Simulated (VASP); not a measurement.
# O (Fd-3m) in VASP: further runs, part 2 of 2

VASP 6.6.1. Earlier steps stand in the parts before.

## 4. Single point, PBE (6.94 Å³/atom)

This run uses another cell than the first one, of 6.94 Å³/atom.

File INCAR:

```
SYSTEM = O
ALGO     = Normal         ! electronic algorithm
EDIFF    = 1E-6           ! SCF threshold, eV
ENCUT    = 600            ! plane-wave cutoff, eV
GGA      = PE             ! functional
GGA_COMPAT= .False.      
ISIF     = 2              ! what is computed and relaxed
ISMEAR   = -1             ! smearing method
LASPH    = .True.         ! aspherical terms in the spheres
LCHARG   = .True.         ! write CHGCAR
LELF     = .True.         ! ELF
LREAL    = .False.        ! projectors in reciprocal space
LVHAR    = .True.       
LWAVE    = .False.        ! write WAVECAR
NBANDS   = 13             ! bands
NELM     = 120            ! most SCF steps
PREC     = Accurate       ! precision mode
SIGMA    = 0.05           ! smearing width, eV
```

File KPOINTS:

```
k-points
0
Gamma
  14 14 14
  0 0 0
```

File POSCAR:

```
O
1.0
    0.0000000000      1.9077285278      1.9077285278
    1.9077285278      0.0000000000      1.9077285278
    1.9077285278      1.9077285278      0.0000000000
O
2
Direct
   -0.1250000000     -0.1250000000     -0.1250000000
    0.1250000000      0.1250000000      0.1250000000
```

Potentials or basis: VASP PAW PBE potentials, release 64 (O).

Run with:

```
cat potpaw_PBE.64/O/POTCAR > POTCAR
mpirun -np 1 vasp_std > vasp.out
```

OUTCAR:

```text
SYSTEM = O
   EDIFF = 1E-6
   ENCUT = 600
   GGA = PE
   ISIF = 2
   ISMEAR = -1
   LASPH = .True.
   LREAL = .False.
   NELM = 120
   PREC = Accurate

 ion  position               nearest neighbor table
   1  0.875  0.875  0.875-   2 1.65   2 1.65   2 1.65   2 1.65
   2  0.125  0.125  0.125-   1 1.65   1 1.65   1 1.65   1 1.65

  LATTYP: Found a face centered cubic cell.
 ALAT       =     3.8154570556

  Lattice vectors:

 A1 = (   0.0000000000,   1.9077285278,   1.9077285278)
 A2 = (   1.9077285278,   0.0000000000,   1.9077285278)
 A3 = (   1.9077285278,   1.9077285278,   0.0000000000)

Analysis of symmetry for initial positions (statically):
=====================================================================
 Subroutine PRICEL returns:
 Original cell was already a primitive cell.

 Routine SETGRP: Setting up the symmetry group for a
 face centered cubic supercell.

 Subroutine GETGRP returns: Found 48 space group operations
 (whereof 12 operations were pure point group operations)
 out of a pool of 48 trial point group operations.

The static configuration has the point symmetry D_3d.
 The point group associated with its full space group is O_h .

Analysis of symmetry for dynamics (positions and initial velocities):
=====================================================================
 Subroutine PRICEL returns:
 Original cell was already a primitive cell.

 Routine SETGRP: Setting up the symmetry group for a
 face centered cubic supercell.

 Subroutine GETGRP returns: Found 48 space group operations
 (whereof 12 operations were pure point group operations)
 out of a pool of 48 trial point group operations.

The dynamic configuration has the point symmetry D_3d.
 The point group associated with its full space group is O_h .

 Subroutine INISYM returns: Found 48 space group operations
 (whereof 12 operations are pure point group operations),
 and found     1 'primitive' translations

----------------------------------------------------------------------------------------

                                     Primitive cell

[... 121 lines left out ...]
 non-spin polarized calculation
  energy-cutoff  :      600.00
  volume of cell :       13.89
 maximum number of plane-waves:       483
 NGX is ok and might be reduce to    24

 number of electron      11.9999998 magnetization

 Free energy of the ion-electron system (eV)
  ---------------------------------------------------
  ext. energy  EPLUGINS =         0.00000000
  ---------------------------------------------------
  free energy    TOTEN  =        -4.14384406 eV

  energy without entropy =       -4.13070435  energy(sigma->0) =       -4.13727421

 E-fermi :   6.3290     XC(G=0): -12.2997

 val. band max:        6.3171135537   @ k =  -0.2857   0.2857   0.0714
 cond. band min:       6.3315206921   @ k =  -0.4286   0.2143   0.0000
 fundamental gap:      0.0144071384
 Fermi energy:         6.3289972112

 k-point     1 :       0.0000    0.0000    0.0000
  band No.  band energies     occupation
      1     -20.6215      2.00000
      2      -5.2268      2.00000
      3       0.0807      2.00000
      4       0.0807      2.00000
      5       0.0807      2.00000
      6       4.7903      2.00000
      7       4.7903      2.00000
      8       4.7903      2.00000
      9      17.4165      0.00000
     10      32.6273      0.00000
     11      32.6273      0.00000
     12      32.6273      0.00000
     13      32.7463      0.00000
[... 354 lines left out ...]
  band No.  band energies     occupation
      1     -19.2176      2.00000
      2      -8.9964      2.00000
      3      -1.8654      2.00000
      4      -1.5859      2.00000
      5       1.8173      2.00000
      6       4.6582      2.00000
      7       6.8098      0.00013
      8       7.1123      0.00000
      9      19.6003      0.00000
     10      23.9486      0.00000
     11      31.2097      0.00000
     12      31.6910      0.00000
     13      38.2072      0.00000

 [... further k-points ...]

------------------------ aborting loop because EDIFF is reached ----------------------------------------

  FORCE on cell =-STRESS in cart. coord.  units (eV):
  Direction    XX          YY          ZZ          XY          YZ          ZX
  --------------------------------------------------------------------------------------
  -------------------------------------------------------------------------------------
  Total       10.9005155     10.9005155     10.9005155      0.0000000      0.0000000      0.0000000
  in kB     1257.7024356   1257.7024356   1257.7024356      0.0000000      0.0000000      0.0000000
  external PRESSURE =    1257.7024356 kB  Pullay stress =       0.0000000 kB

 VOLUME and BASIS-vectors are now :
 -----------------------------------------------------------------------------
  energy-cutoff  :      600.00
  volume of cell :       13.89
      direct lattice vectors                 reciprocal lattice vectors
     0.000000000  1.907728528  1.907728528    -0.262091798  0.262091798  0.262091798
     1.907728528  0.000000000  1.907728528     0.262091798 -0.262091798  0.262091798
     1.907728528  1.907728528  0.000000000     0.262091798  0.262091798 -0.262091798

 POSITION                                       TOTAL-FORCE (eV/Angst)
 -----------------------------------------------------------------------------------
      3.33852      3.33852      3.33852         0.000000      0.000000      0.000000
      0.47693      0.47693      0.47693        -0.000000     -0.000000     -0.000000
 -----------------------------------------------------------------------------------
    total drift:                                0.000000      0.000000      0.000000

  FREE ENERGIE OF THE ION-ELECTRON SYSTEM (eV)
  ---------------------------------------------------
  free  energy   TOTEN  =        -4.1438440579 eV

  energy  without entropy=       -4.1307043541  energy(sigma->0) =       -4.13727421
```

OSZICAR:

```text
N       E                     dE             d eps       ncg     rms          rms(c)
DAV:   1     0.521695428705E+02    0.52170E+02   -0.80436E+03  2752   0.104E+03
DAV:   2    -0.283706686201E+01   -0.55007E+02   -0.51723E+02  3288   0.219E+02
DAV:   3    -0.422664072530E+01   -0.13896E+01   -0.13799E+01  3334   0.319E+01
DAV:   4    -0.422971143380E+01   -0.30707E-02   -0.30706E-02  3299   0.174E+00
DAV:   5    -0.422971799241E+01   -0.65586E-05   -0.65582E-05  3419   0.745E-02    0.212E+00
DAV:   6    -0.415372038901E+01    0.75998E-01   -0.80561E-02  3179   0.273E+00    0.898E-01
DAV:   7    -0.414343745144E+01    0.10283E-01   -0.34146E-02  3329   0.177E+00    0.236E-01
DAV:   8    -0.414384428798E+01   -0.40684E-03   -0.57482E-04  3249   0.241E-01    0.280E-02
DAV:   9    -0.414384051202E+01    0.37760E-05   -0.16075E-05  3464   0.394E-02    0.955E-03
DAV:  10    -0.414384395688E+01   -0.34449E-05   -0.54010E-06  3184   0.197E-02    0.216E-03
DAV:  11    -0.414384405787E+01   -0.10098E-06   -0.20092E-07  2492   0.485E-03
   1 F= -.41438441E+01 E0= -.41372742E+01  d E =-.131397E-01
```

stdout:

```text
POSCAR found type information on POSCAR O
 POSCAR found :  1 types and       2 ions
 scaLAPACK will be used
 LDA part: xc-table for (Slater+PW92), standard interpolation
 POSCAR, INCAR and KPOINTS ok, starting setup
 FFT: planning ... GRIDC
 FFT: planning ... GRID_SOFT
 FFT: planning ... GRID
 WAVECAR not read
 entering main loop
```

Wall time 15 s (1 thread of Intel Xeon (Emerald Rapids), shared host); peak memory 0.14 GiB.

Results:

```yaml
Free_energy: -4.1438 eV
Pressure: 125.8 GPa
Band_gap_on_the_k_mesh: zero (bands 6 and 7 overlap by 1.90 eV)
```

Caveat: the cell stands under pressure.

## 5. The runs side by side

```csv
cell,gap on the mesh (eV),pressure (GPa)
"a = 2.950 Å, angles 60.0°, 2 atoms",none,27.2
"a = 2.830 Å, angles 60.0°, 2 atoms",none,62.8
"a = 2.698 Å, angles 60.0°, 2 atoms",none,125.8
```

Alike in all rows: task single point; level PBE; potentials or basis VASP PAW PBE potentials, release 64 (O); no spin polarisation; k mesh 14 × 14 × 14; cutoff (eV) 600; smearing fermi-dirac 0.05 eV.

Caveats: the cell stands under pressure.

Absolute energies hang on the potentials; compare differences alone.
